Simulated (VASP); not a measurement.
Set up this calculation in VASP 6.6.1, as the native input.

```
Task                   : relaxation of the atoms
Functional             : PBE
Dispersion             : D3(BJ)
Potentials or basis    : VASP PAW PBE potentials, release 64 (C, Cl)
Cutoff                 : 520 eV
k mesh                 : 12 × 12 × 1
Occupations            : gaussian, width 0.02 eV
Spin                   : no spin polarisation
Dipole correction      : yes
Further INCAR settings : ALGO = Normal; EDIFF = 1e-06; IBRION = 2; EDIFFG = -0.01; NSW = 60
```

The structure of CCl lies in POSCAR:

```
CCl
1.0
    3.0107513433      0.0000000000      0.0000000000
   -1.5053756717      2.6073871478      0.0000000000
    0.0000000000      0.0000000000     32.0000000000
C Cl
2 2
Direct
    0.3333333333      0.6666666667      0.5079046376
    0.6666666667      0.3333333333      0.4920953624
    0.3333333333      0.6666666667      0.5626018327
    0.6666666667      0.3333333333      0.4373981673
```

This cell differs from its parent crystal: biaxial strain +0.040.

These files were run (other wordings do the same):

INCAR

```
SYSTEM = CCl
  ALGO = Normal
  DIPOL = 0.5 0.5 0.500
  EDIFF = 1E-6
  EDIFFG = -0.01
  ENCUT = 520
  GGA = PE
  IBRION = 2
  IDIPOL = 3
  ISIF = 2
  ISMEAR = 0
  IVDW = 12
  LASPH = .True.
  LCHARG = .False.
  LDIPOL = .True.
  LREAL = .False.
  LWAVE = .False.
  NELM = 100
  NSW = 60
  PREC = Accurate
  SIGMA = 0.02
```

KPOINTS

```
k-points
0
Gamma
  12 12 1
  0 0 0
```

Potentials or basis: VASP PAW PBE potentials, release 64 (C, Cl).

Run with:

```bash
$ cat potpaw_PBE.64/C/POTCAR potpaw_PBE.64/Cl/POTCAR > POTCAR
$ mpirun -np 1 vasp_std > vasp.out
```

Results of the run:

The energy gained by relaxing is 1.4 meV/atom and the ionic steps are 4. The largest force after relaxing is 0.007 eV/Å. The band gap on the k mesh is 1.11 eV and the dispersion energy per atom is -0.153 eV.

Caveat: the cell differs from its parent crystal (biaxial strain +0.040).

Run time: 3.4 min on 1 thread of Intel(R) Xeon(R) Platinum 8488C (Sapphire Rapids) (shared host), peak memory 0.41 GiB.
